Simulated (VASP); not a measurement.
Write the native input for VASP 6.6.1 that does the following.

```yaml
Task: single point
Functional: PBEsol
Potentials_or_basis: VASP PAW PBE potentials, release 64 (Co_sv, O)
Cutoff: 700 eV
k_mesh: 10 × 10 × 10
Occupations: fermi-dirac, width 0.05 eV
Spin: collinear spin, ferromagnetic start
Starting_moments: "[3.5, 0.0] μB"
Dipole_correction: no
Further_INCAR_settings: ALGO = Normal; EDIFF = 1e-06; NBANDS = 22
```

The structure of CoO lies in POSCAR:

```
CoO
1.0
    1.6022198417      0.9250420569      2.5664708903
   -1.6022198417      0.9250420569      2.5664708903
    0.0000000000     -1.8500841138      2.5664708903
Co O
1 1
Direct
    0.9989783200      0.9989783200      0.9989783200
    0.7510210300      0.7510210300      0.7510210300
```

The input as run:

INCAR

```
SYSTEM = CoO
PREC = Accurate ; ENCUT = 700
EDIFF = 1E-6 ; ISMEAR = -1
SIGMA = 0.05 ; LREAL = .False.
LASPH = .True. ; NELM = 200
ALGO = Normal ; ISIF = 2
LWAVE = .False. ; LCHARG = .False.
ISPIN = 2 ; MAGMOM = 3.5 0
LORBIT = 11 ; LMAXMIX = 4
GGA = PS ; NBANDS = 22
GGA_COMPAT = .False.
```

KPOINTS

```
Automatic mesh
0
Gamma
  10 10 10
  0 0 0
```

Potentials or basis: VASP PAW PBE potentials, release 64 (Co_sv, O).

The run is started by

```bash
$ cat potpaw_PBE.64/Co_sv/POTCAR potpaw_PBE.64/O/POTCAR > POTCAR
$ mpirun -np 1 vasp_std > vasp.out
```

Results of the run:

```
Pressure                                              : -8.8 GPa
Largest force                                         : 0.215 eV/Å
Net moment                                            : 2.78 μB per cell
Site moments                                          : Co +2.33; O +0.30 μB
Valence electrons inside the program's atomic spheres : Co 14.94; O 4.96
```

Caveat: the cell stands under tension; the PAW data sets were made with another functional, which shifts forces and pressure a little; a cell with one magnetic atom can't hold antiferromagnetic order, which such compounds often take.

It took 3.8 min on 1 thread of Intel(R) Xeon(R) Platinum 8259CL CPU @ 2.50GHz (Skylake/Cascade Lake), on a shared host, peak memory 0.26 GiB.
